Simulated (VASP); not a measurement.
# RbBr (Fm-3m) in VASP: notebook, part 2 of 2

VASP 6.6.1.

## Step 5: Relaxation of cell and atoms, PBE

This run uses another cell than the first one, of 40.25 Å³/atom.

Input file INCAR:

```
SYSTEM = RbBr
  PREC = Accurate
  ENCUT = 600
  EDIFF = 1E-6
  ISMEAR = -1
  SIGMA = 0.05
  LREAL = .FALSE.
  LASPH = .TRUE.
  NELM = 80
  ALGO = Normal
  ISIF = 3
  LWAVE = .FALSE.
  LCHARG = .FALSE.
  GGA = PE
  IBRION = 2
  NSW = 80
  EDIFFG = -0.02
```

Input file KPOINTS:

```
regular mesh
0
G
  5 5 5
  0 0 0
```

Input file POSCAR:

```
RbBr
1.0
    0.0000000000      3.4270000000      3.4270000000
    3.4270000000      0.0000000000      3.4270000000
    3.4270000000      3.4270000000      0.0000000000
Rb Br
1 1
Direct
    0.0000000000      0.0000000000      0.0000000000
    0.5000000000      0.5000000000      0.5000000000
```

Potentials or basis: VASP PAW PBE potentials, release 64 (Rb_sv, Br).

Started as:

```sh
cat potpaw_PBE.64/Rb_sv/POTCAR potpaw_PBE.64/Br/POTCAR > POTCAR
mpirun -np 1 vasp_std > vasp.out
```

OUTCAR:

```text
SYSTEM = RbBr
   PREC = Accurate
   ENCUT = 600
   EDIFF = 1E-6
   ISMEAR = -1
   LREAL = .FALSE.
   LASPH = .TRUE.
   NELM = 80
   ISIF = 3
   GGA = PE
   IBRION = 2
   NSW = 80
   EDIFFG = -0.02

 ion  position               nearest neighbor table
   1  0.000  0.000  0.000-   2 3.43   2 3.43   2 3.43   2 3.43   2 3.43   2 3.43
   2  0.500  0.500  0.500-   1 3.43   1 3.43   1 3.43   1 3.43   1 3.43   1 3.43

  LATTYP: Found a face centered cubic cell.
 ALAT       =     6.8540000000

  Lattice vectors:

 A1 = (   0.0000000000,   3.4270000000,   3.4270000000)
 A2 = (   3.4270000000,   0.0000000000,   3.4270000000)
 A3 = (   3.4270000000,   3.4270000000,   0.0000000000)

Analysis of symmetry for initial positions (statically):
=====================================================================
 Subroutine PRICEL returns:
 Original cell was already a primitive cell.

 Routine SETGRP: Setting up the symmetry group for a
 face centered cubic supercell.

 Subroutine GETGRP returns: Found 48 space group operations
 (whereof 48 operations were pure point group operations)
 out of a pool of 48 trial point group operations.

The static configuration has the point symmetry O_h .
[... 137 lines left out ...]

 number of electron      16.0000001 magnetization

 Free energy of the ion-electron system (eV)
  ---------------------------------------------------
  ext. energy  EPLUGINS =         0.00000000
  ---------------------------------------------------
  free energy    TOTEN  =        -6.09723787 eV

  energy without entropy =       -6.09723787  energy(sigma->0) =       -6.09723787

------------------------ aborting loop because EDIFF is reached ----------------------------------------

  FORCE on cell =-STRESS in cart. coord.  units (eV):
  Direction    XX          YY          ZZ          XY          YZ          ZX
  --------------------------------------------------------------------------------------
  -------------------------------------------------------------------------------------
  Total        0.5162780      0.5162780      0.5162780     -0.0000000      0.0000000      0.0000000
  in kB       10.2759488     10.2759488     10.2759488     -0.0000000      0.0000000      0.0000000
  external PRESSURE =      10.2759488 kB  Pullay stress =       0.0000000 kB
[... 59 lines left out ...]
--------------------------------------- Ionic step        3  -------------------------------------------

 number of electron      15.9999999 magnetization

 Free energy of the ion-electron system (eV)
  ---------------------------------------------------
  ext. energy  EPLUGINS =         0.00000000
  ---------------------------------------------------
  free energy    TOTEN  =        -6.11537139 eV

  energy without entropy =       -6.11537139  energy(sigma->0) =       -6.11537139

 E-fermi :  -0.9062     XC(G=0):  -6.9388

 val. band max:       -2.0224899793   @ k =   0.0000   0.0000   0.0000
 cond. band min:       2.1546910688   @ k =   0.0000   0.0000   0.0000
 fundamental gap:      4.1771810481
 Fermi energy:        -0.9062238830

 k-point     1 :       0.0000    0.0000    0.0000
  band No.  band energies     occupation
      1     -26.6025      2.00000
      2     -14.1334      2.00000
      3     -10.6730      2.00000
      4     -10.6730      2.00000
      5     -10.6730      2.00000
      6      -2.0225      2.00000
      7      -2.0225      2.00000
      8      -2.0225      2.00000
      9       2.1547      0.00000
     10       5.2264      0.00000
     11       5.2264      0.00000
     12       5.2264      0.00000
[... 162 lines left out ...]
  FREE ENERGIE OF THE ION-ELECTRON SYSTEM (eV)
  ---------------------------------------------------
  free  energy   TOTEN  =        -6.1153713896 eV

  energy  without entropy=       -6.1153713895  energy(sigma->0) =       -6.11537139

 reached required accuracy - stopping structural energy minimisation
```

CONTCAR:

```text
RbBr
   1.00000000000000
    -0.0000000000000000    3.5146027843672298    3.5146027843672298
     3.5146027843672298    0.0000000000000000    3.5146027843672298
     3.5146027843672298    3.5146027843672298   -0.0000000000000000
  Rb              Br
     1     1
Direct
     0.0000000000000000    0.0000000000000000    0.0000000000000000
     0.5000000000000000    0.5000000000000000    0.5000000000000000

  0.00000000E+00  0.00000000E+00  0.00000000E+00
  0.00000000E+00  0.00000000E+00  0.00000000E+00
```

Run time: 41 s. Hardware: 1 thread of Intel Xeon Platinum 8488C (Sapphire Rapids), shared host; peak memory 0.25 GiB.

Results:

```yaml
Free_energy: -6.1154 eV
Relaxed_volume: 43.41 Å³/atom
Relaxed_cell: a = 4.970 Å, b = 4.970 Å, c = 4.970 Å, α = 60.00°, β = 60.00°, γ = 60.00°
Space_group_after_relaxing_to_0.1_Å: Fm-3m (No. 225)
Energy_gained_by_relaxing: 9.1 meV/atom
Ionic_steps: 3
Pressure_after_relaxing: 0.0 GPa
Band_gap_on_the_k_mesh: 4.18 eV
```

Step by step:
```
step  energy change (eV)  largest force (eV/Å)  pressure (GPa)  volume (Å³)
   1              0.0000                0.0000            1.03        80.50
   2             -0.0140                0.0000            0.46        83.54
   3             -0.0181                0.0000           -0.04        86.83
```

Final structure:
```
CELL_PARAMETERS angstrom
0.00000 3.51460 3.51460
3.51460 0.00000 3.51460
3.51460 3.51460 0.00000
ATOMIC_POSITIONS crystal
Rb 0.00000 0.00000 0.00000
Br 0.50000 0.50000 0.50000
```

## Step 6: The runs side by side

```tsv
task	level	potentials or basis	cell	k mesh	cutoff (eV)	gap on the mesh (eV)	pressure (GPa)
single point	LDA	VASP PAW LDA potentials, release 64 (Rb_sv, Br)	a = 4.942 Å, angles 60.0°, 2 atoms	7 × 7 × 7	500	3.83	-1.8
single point	PBE	VASP PAW PBE potentials, release 64 (Rb_sv, Br)	a = 4.847 Å, angles 60.0°, 2 atoms	5 × 5 × 5	520	4.36	1.0
single point	PBE	VASP PAW PBE potentials, release 64 (Rb_sv, Br)	a = 4.962 Å, angles 60.0°, 2 atoms	5 × 5 × 5	520	4.19	0.0
relaxation of cell and atoms	PBE	VASP PAW PBE potentials, release 64 (Rb_sv, Br)	relaxed from a = 4.847 Å, angles 60.0°, 2 atoms	5 × 5 × 5	600	4.18	0.0
```

Alike in all rows: no spin polarisation; smearing fermi-dirac 0.05 eV.

Caveats: an odd mesh through Γ misses points on the zone boundary, where band edges can lie (at least some runs).

Absolute energies hang on the potentials; compare differences alone.
